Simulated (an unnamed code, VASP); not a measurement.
## One calculation of HfO2, two programs

```
Hf O
1.0
     4.87634    0.00000    0.00000
     0.00000    4.87634    0.00000
     0.00000    0.00000    3.23863
Hf O
2 4
Direct
  0.00000 0.00000 0.00000
  0.50000 0.50000 0.50000
  0.19486 0.80514 0.50000
  0.30514 0.30514 0.00000
  0.69486 0.69486 0.00000
  0.80514 0.19486 0.50000
```

Alike in both runs: functional PBE; k mesh 4 × 4 × 6; occupations gaussian, width 0.1 eV; no spin polarisation.

The unnamed code relaxed the structure, and its values are those at the end. VASP's run is a single point on that final structure, the one shown.

```csv
,VASP,unnamed code
version,VASP 6.6.1,unnamed code
potentials or method,"VASP PAW PBE potentials, release 64 (Hf_pv, O)","scalar-relativistic, plane waves, PAW"
plane-wave cutoff (eV),520,420
valence electrons in the cell,44,76
```

The unnamed code gave:

```
gap on the k mesh at the Fermi level (eV) : 3.90
least direct gap on the mesh (eV)         : 3.90
pressure (GPa)                            : 0.3
rms of the force components (eV/Å)        : 0.004
```

Problem. Estimate VASP's values.

Solution. gap on the k mesh at the Fermi level (eV): 3.85; least direct gap on the mesh (eV): 3.85; pressure (GPa): -2.5; rms of the force components (eV/Å): 0.028.

VASP's potentials hold 44 valence electrons a cell and the unnamed code's 76, so a difference there can come from the potentials and not from the codes.

Spin-orbit coupling is off throughout.

How long it took:

- unnamed code: 19 s of wall time on 1 thread of an Arm Neoverse V2, started by `dft run input.yaml --threads 1 --pin off --max-ram 2560MiB --backend cpu --events-out ev --progress --plain --runs-dir out`.

Each time is that of a single run on a host shared with other jobs, which can slow it. The unnamed code's time covers its whole relaxation, of 4 steps. The unnamed code was a development build.
